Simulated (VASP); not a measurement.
Wanted: the native input for a VASP 6.6.1 run.

- Task: relaxation of volume and atoms at fixed shape
- Functional: LDA
- Potentials or basis: VASP PAW LDA potentials, release 64 (Ti_sv, Al)
- Cutoff: 500 eV
- k mesh: 6 × 6 × 6
- Occupations: fermi-dirac, width 0.1 eV
- Spin: no spin polarisation
- Dipole correction: no
- Further INCAR settings: ALGO = Normal; EDIFF = 1e-07; IBRION = 2; EDIFFG = -0.01; NSW = 80; ISIF = 8

The structure of Ti3Al lies in POSCAR:

```
Ti3Al
1.0
    4.5704290000      0.0000000000      0.0000000000
    2.2852145000      3.9581076202      0.0000000000
    2.2852145000      1.3193692067      3.7317396519
Ti Al
3 1
Direct
    0.7500000000      0.7500000000      0.7500000000
    0.2500000000      0.2500000000      0.2500000000
    0.0000000000      0.0000000000      0.0000000000
    0.5000000000      0.5000000000      0.5000000000
```

These files were run (other wordings do the same):

INCAR

```
SYSTEM = Ti3Al
ALGO = Normal
EDIFF = 1E-7
EDIFFG = -0.01
ENCUT = 500
GGA = CA
GGA_COMPAT = .FALSE.
IBRION = 2
ISIF = 8
ISMEAR = -1
LASPH = .TRUE.
LCHARG = .FALSE.
LREAL = .FALSE.
LWAVE = .FALSE.
NELM = 120
NELMIN = 4
NSW = 80
PREC = Accurate
SIGMA = 0.1
```

KPOINTS

```
k-points
0
G
  6 6 6
  0 0 0
```

Potentials or basis: VASP PAW LDA potentials, release 64 (Ti_sv, Al).

The run is started by

```console
$ cat potpaw_LDA.64/Ti_sv/POTCAR potpaw_LDA.64/Al/POTCAR > POTCAR
$ mpirun -np 1 vasp_std > vasp.out
```

It gave:

```yaml
Relaxed_volume: 15.64 Å³/atom
Relaxed_cell: a = 4.456 Å, b = 4.456 Å, c = 4.456 Å, α = 60.00°, β = 60.00°, γ = 60.00°
Space_group_after_relaxing_to_0.1_Å: Fm-3m (No. 225)
Energy_gained_by_relaxing: 34.3 meV/atom
Ionic_steps: 3
Pressure_after_relaxing: -0.1 GPa
Band_gap_on_the_k_mesh: zero (an odd number of electrons rules out a gap without spin polarisation)
```

Wall time 3.2 min on 1 thread of Intel(R) Xeon(R) Processor (Emerald Rapids), on a shared host, peak memory 0.18 GiB.
